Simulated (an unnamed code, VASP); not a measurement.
## CrPb: VASP beside the unnamed code

```
Cr Pb
1.0
     3.48585    0.00000    3.48585
     0.00000    3.48585    3.48585
     0.00000    0.00000    6.97170
Cr Pb
2 2
Direct
  0.00000 0.00000 0.00000
  0.00000 0.00000 0.50000
  0.50000 0.50000 0.75000
  0.50000 0.50000 0.25000
```

Alike in both runs: task single point; functional PBEsol; k mesh 12 × 12 × 6; occupations gaussian, width 0.1 eV; collinear spin.

```csv
,VASP,unnamed code
version,VASP 6.6.1,unnamed code
potentials or method,"VASP PAW PBE potentials, release 64 (Cr_pv, Pb_d)","scalar-relativistic, plane waves, PAW"
plane-wave cutoff (eV),520,420
valence electrons in the cell,52,56
```

|  | VASP | unnamed code | unnamed code less VASP |
| --- | --- | --- | --- |
| gap on the k mesh at the Fermi level (eV) | none | none | - |
| pressure (GPa) | -1.6 | -1.6 | -0.02 |
| net moment per atom (μB) | 0.00 | 0.00 | 0.000 |
| size of the moment on the site where the two differ most (μB) | 3.67 | 3.78 | +0.106 |

VASP's potentials were made for PBE, not for PBEsol. Site moments also hang on the region over which each program counts them. A gap of «none» marks a metal or a gap that the smearing closes. The functional is the same, so the differences come from potentials, cutoffs and numerics. VASP's potentials hold 52 valence electrons a cell and the unnamed code's 56, so a difference there can come from the potentials and not from the codes.

Neither program's run includes spin-orbit coupling.
